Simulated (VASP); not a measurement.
The system is CsBr.

```
CELL_PARAMETERS angstrom
0.00000 3.66104 3.66104
3.66104 0.00000 3.66104
3.66104 3.66104 0.00000
ATOMIC_POSITIONS crystal
Cs 0.00000 0.00000 0.00000
Br 0.50000 0.50000 0.50000
```

Base run:

```yaml
Program: VASP 6.6.1
Functional: PBE
Potentials_or_basis: VASP PAW PBE potentials, release 64 (Cs_sv, Br)
Cutoff: 500 eV
k_mesh: 6 × 6 × 6
Occupations: gaussian, width 0.1 eV
Spin: no spin polarisation
```

Its results: band gap on the k mesh 4.33 eV; pressure 0.3 GPa.

After a change of settings the same cell gave: band gap on the k mesh 4.89 eV; pressure 0.0 GPa. Which change was it?
A. functional from PBE to r2SCAN; cutoff from 500 eV to 550 eV; occupations from gaussian, width 0.1 eV to fermi-dirac, width 0.05 eV
B. occupations from gaussian, width 0.1 eV to gaussian, width 0.05 eV
C. functional from PBE to PBEsol; occupations from gaussian, width 0.1 eV to gaussian, width 0.02 eV

A.

Caveats: spin-orbit coupling is left out, which moves the levels of the heavy elements; the PAW data sets were made with another functional, which shifts forces and pressure a little (at least some runs).

Cost: 4 timed runs behind this (inputs of 2 atoms) needed 23 s to 1.7 min of wall time each, on one MPI rank of AMD EPYC 7R43 (Zen 3) or Intel Xeon Platinum 8259CL (Skylake/Cascade Lake). The hosts were shared with other jobs.
